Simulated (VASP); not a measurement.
# Ag in VASP: notebook, part 2 of 2

VASP 6.6.1. Earlier steps stand in the parts before.

### 5 Single point, PBEsol

INCAR

```
SYSTEM = Ag
  PREC = Accurate
  ENCUT = 400
  EDIFF = 1E-6
  ISMEAR = -1
  SIGMA = 0.1
  LREAL = .FALSE.
  LASPH = .TRUE.
  NELM = 120
  ALGO = Normal
  ISIF = 2
  LWAVE = .FALSE.
  LCHARG = .TRUE.
  LDIPOL = .TRUE.
  IDIPOL = 3
  DIPOL = 0.5 0.5 0.500
  GGA = PS
  LELF = .TRUE.
  LVHAR = .TRUE.
  LVACPOTAV = .TRUE.
  NBANDS = 12
  GGA_COMPAT = .FALSE.
  NELMDL = -8
```

KPOINTS

```
regular mesh
0
G
  11 11 1
  0 0 0
```

POSCAR

```
Ag
1.0
    2.8669661195      0.0000000000      0.0000000000
    0.0000000000      2.8669661195      0.0000000000
    0.0000000000      0.0000000000     16.0000000000
Ag
1
Direct
    0.0000000000      0.0000000000      0.5000000000
```

Potentials or basis: VASP PAW PBE potentials, release 64 (Ag).

Launch:

```bash
$ cat potpaw_PBE.64/Ag/POTCAR > POTCAR
$ mpirun -np 1 vasp_std > vasp.out
```

OUTCAR:

```text
SYSTEM = Ag
   PREC = Accurate
   ENCUT = 400
   EDIFF = 1E-6
   ISMEAR = -1
   LREAL = .FALSE.
   LASPH = .TRUE.
   NELM = 120
   ISIF = 2
   GGA = PS
   NELMDL = -8

 ion  position               nearest neighbor table
   1  0.000  0.000  0.500-

  LATTYP: Found a simple tetragonal cell.
 ALAT       =     2.8669661195
 C/A-ratio  =     5.5808123756

  Lattice vectors:

 A1 = (   2.8669661195,   0.0000000000,   0.0000000000)
 A2 = (   0.0000000000,   2.8669661195,   0.0000000000)
 A3 = (   0.0000000000,   0.0000000000,  16.0000000000)

Analysis of symmetry for initial positions (statically):
=====================================================================
 Subroutine PRICEL returns:
 Original cell was already a primitive cell.

 Routine SETGRP: Setting up the symmetry group for a
 simple tetragonal supercell.

 Subroutine GETGRP returns: Found 16 space group operations
 (whereof 16 operations were pure point group operations)
 out of a pool of 16 trial point group operations.

The static configuration has the point symmetry D_4h.

Analysis of symmetry for dynamics (positions and initial velocities):
=====================================================================
 Subroutine PRICEL returns:
 Original cell was already a primitive cell.

 Routine SETGRP: Setting up the symmetry group for a
 simple tetragonal supercell.

 Subroutine GETGRP returns: Found 16 space group operations
 (whereof 16 operations were pure point group operations)
 out of a pool of 16 trial point group operations.

The dynamic configuration has the point symmetry D_4h.

 Subroutine INISYM returns: Found 16 space group operations
 (whereof 16 operations are pure point group operations),
 and found     1 'primitive' translations

----------------------------------------------------------------------------------------

                                     Primitive cell

  volume of cell :     131.5119

[... 111 lines left out ...]
   LEPSILON=     F    determine dielectric tensor
   LRPA    =     F    only Hartree local field effects (RPA)
 non-spin polarized calculation
  energy-cutoff  :      400.00
  volume of cell :      131.51
 maximum number of plane-waves:      2427
 NGX is ok and might be reduce to    20

 dipolmoment           0.000000      0.000000     -0.000000 electrons x Angstroem

 number of electron      10.9999996 magnetization

 dipolmoment           0.000000      0.000000      0.000000 electrons x Angstroem

 Free energy of the ion-electron system (eV)
  ---------------------------------------------------
  ext. energy  EPLUGINS =         0.00000000
  ---------------------------------------------------
  free energy    TOTEN  =        -2.21316971 eV

  energy without entropy =       -2.20326791  energy(sigma->0) =       -2.20821881

 E-fermi :  -3.2980     XC(G=0):  -2.6256

 val. band max:       -3.4780208722   @ k =   0.2727   0.2727   0.0000
 cond. band min:      -3.0516940410   @ k =   0.3636   0.1818   0.0000
 fundamental gap:      0.4263268312
 Fermi energy:        -3.2980045832

 k-point     1 :       0.0000    0.0000    0.0000
  band No.  band energies     occupation
      1      -7.8573      2.00000
      2      -7.8556      2.00000
      3      -5.8811      2.00000
      4      -5.8811      2.00000
      5      -5.8597      2.00000
      6      -5.5461      2.00000
      7      -1.5090      0.00000
      8       1.4023      0.00000
      9       2.2365      0.00000
     10       2.5373      0.00000
     11       4.8252      0.00000
     12       5.3442      0.00000
[... 286 lines left out ...]
 k-point    21 :       0.4545    0.4545    0.0000
  band No.  band energies     occupation
      1      -7.6669      2.00000
      2      -6.7647      2.00000
      3      -6.7533      2.00000
      4      -5.9065      2.00000
      5      -5.0463      2.00000
      6       1.6116      0.00000
      7       2.5697      0.00000
      8       5.4274      0.00000
      9       6.4035      0.00000
     10       7.3431      0.00000
     11       7.9560      0.00000
     12       8.9473      0.00000

------------------------ aborting loop because EDIFF is reached ----------------------------------------

  FORCE on cell =-STRESS in cart. coord.  units (eV):
  Direction    XX          YY          ZZ          XY          YZ          ZX
  --------------------------------------------------------------------------------------
  -------------------------------------------------------------------------------------
  Total       -1.8814153     -1.8814153     -0.0473709      0.0000000      0.0000000      0.0000000
  in kB      -22.9208205    -22.9208205     -0.5771082      0.0000000      0.0000000      0.0000000
  external PRESSURE =     -15.4729164 kB  Pullay stress =       0.0000000 kB

 VOLUME and BASIS-vectors are now :
 -----------------------------------------------------------------------------
  energy-cutoff  :      400.00
  volume of cell :      131.51
      direct lattice vectors                 reciprocal lattice vectors
     2.866966119  0.000000000  0.000000000     0.348800773  0.000000000  0.000000000
     0.000000000  2.866966119  0.000000000     0.000000000  0.348800773  0.000000000
     0.000000000  0.000000000 16.000000000     0.000000000  0.000000000  0.062500000

 POSITION                                       TOTAL-FORCE (eV/Angst)
 -----------------------------------------------------------------------------------
      0.00000      0.00000      8.00000         0.000000      0.000000      0.000000
 -----------------------------------------------------------------------------------
    total drift:                                0.000000     -0.000000      0.000000

  FREE ENERGIE OF THE ION-ELECTRON SYSTEM (eV)
  ---------------------------------------------------
  free  energy   TOTEN  =        -2.2131697055 eV

  energy  without entropy=       -2.2032679146  energy(sigma->0) =       -2.20821881

 vacuum level on the upper side and lower side of the slab         1.667         1.667
```

OSZICAR:

```text
N       E                     dE             d eps       ncg     rms          rms(c)
DAV:   1     0.481293325204E+02    0.48129E+02   -0.32642E+03   512   0.511E+02
DAV:   2    -0.895081843354E+00   -0.49024E+02   -0.44325E+02   628   0.122E+02
DAV:   3    -0.230254341079E+01   -0.14075E+01   -0.14009E+01   584   0.239E+01
[... 13 lines left out ...]
DAV:  17    -0.221311575649E+01   -0.11914E-04   -0.24812E-06   524   0.431E-03    0.123E-03
DAV:  18    -0.221315255301E+01   -0.36797E-04   -0.19360E-06   524   0.401E-03    0.533E-04
DAV:  19    -0.221316754225E+01   -0.14989E-04   -0.11669E-06   524   0.255E-03    0.206E-04
DAV:  20    -0.221316892761E+01   -0.13854E-05   -0.27519E-08   536   0.530E-04    0.787E-05
DAV:  21    -0.221316970553E+01   -0.77793E-06   -0.36985E-08   508   0.459E-04
   1 F= -.22131697E+01 E0= -.22082188E+01  d E =-.990179E-02
```

stdout:

```text
POSCAR found type information on POSCAR Ag
 POSCAR found :  1 types and       1 ions
 scaLAPACK will be used
 -----------------------------------------------------------------------------
|                                                                             |
[... 23 lines left out ...]
|     field-free region was found. Please increase the size of  your cell     |
|     in the dimension of the dipole correction to obtain accurate            |
|     workfunction values.                                                    |
|                                                                             |
 -----------------------------------------------------------------------------
```

Run time: 26 s. Hardware: 1 thread of Intel Xeon 8481C, shared host; peak memory 0.2 GiB.

What came out:

- Free energy: -2.2132 eV
- Band gap on the k mesh: zero (an odd number of electrons rules out a gap without spin polarisation)

Caveat: the PAW data sets were made with another functional, which shifts forces and pressure a little.

### 6 The runs side by side

```tsv
spin	electric field (eV/Å)	gap on the mesh (eV)
off	-0.2 eV/Å	none
non-collinear, zero start, SOC	-	-
off	-	none
```

Alike in all rows: task single point; level PBEsol; potentials or basis VASP PAW PBE potentials, release 64 (Ag); cell as given; k mesh 11 × 11 × 1; cutoff (eV) 400; smearing fermi-dirac 0.1 eV.

Caveats: the PAW data sets were made with another functional, which shifts forces and pressure a little.

Absolute energies hang on the potentials; compare differences alone.

The gap in the log of VASP goes by the Fermi energy; the results here count the filled bands.